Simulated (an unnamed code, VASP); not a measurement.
CsCl: VASP beside the unnamed code

The input INCAR:

```
  ALGO = Normal
  EDIFF = 1E-6
  ENCUT = 500
  GGA = PS
  GGA_COMPAT = False
  ISIF = 2
  ISMEAR = 0
  LASPH = True
  LCHARG = False
  LREAL = False
  LWAVE = False
  NBANDS = 15
  NELM = 120
  PREC = Accurate
  SIGMA = 0.05
```

KPOINTS

```
k-points
0
Gamma
  6 6 6
```

POSCAR

```
CsCl
1.0
    0.8555787903      3.9857450962      3.9857450962
    3.9857450962      0.8555787903      3.9857450962
    3.9857450962      3.9857450962      0.8555787903
Cs Cl
1 1
Direct
    0.0000000000      0.0000000000      0.0000000000
    0.5000000000      0.5000000000      0.5000000000
```

Input for the unnamed code:

```yaml
crystal:
  lattice:
    - [0.8555787903, 3.9857450962, 3.9857450962]
    - [3.9857450962, 0.8555787903, 3.9857450962]
    - [3.9857450962, 3.9857450962, 0.8555787903]
  atoms:
    - { symbol: Cs, position: [0.0, 0.0, 0.0] }
    - { symbol: Cl, position: [0.5, 0.5, 0.5] }
basis:
  ecutwfc: 420
kpoints:
  mp_grid: { grid: [6, 6, 6] }
hamiltonian:
  xc: pbesol
scf:
  occupations: { method: gaussian, width: 0.05 }
output:
  forces: true
  stress: true
  eigenvalues: true
```

Alike in both runs: task single point; functional PBEsol; k mesh 6 × 6 × 6; occupations gaussian, width 0.05 eV; no spin polarisation.

|  | VASP | unnamed code |
| --- | --- | --- |
| version | VASP 6.6.1 | unnamed code |
| potentials or method | VASP PAW PBE potentials, release 64 (Cs_sv, Cl), cutoff 500 eV | scalar-relativistic, plane waves, PAW |
| valence electrons in the cell | 16 | 16 |

The unnamed code gave:

- gap on the k mesh at the Fermi level (eV): 3.78
- least direct gap on the mesh (eV): 3.78
- pressure (GPa): -1.5
- traceless stress, the component that is largest in VASP (GPa): -1.87

Question: Estimate VASP's values.

Answer: gap on the k mesh at the Fermi level (eV): 3.77; least direct gap on the mesh (eV): 3.77; pressure (GPa): -1.5; traceless stress, the component that is largest in VASP (GPa): -1.86.

VASP's potentials were made for PBE, not for PBEsol. With one functional, cell and mesh, what is left measures potentials, basis and numerics.

Neither program's run includes spin-orbit coupling.
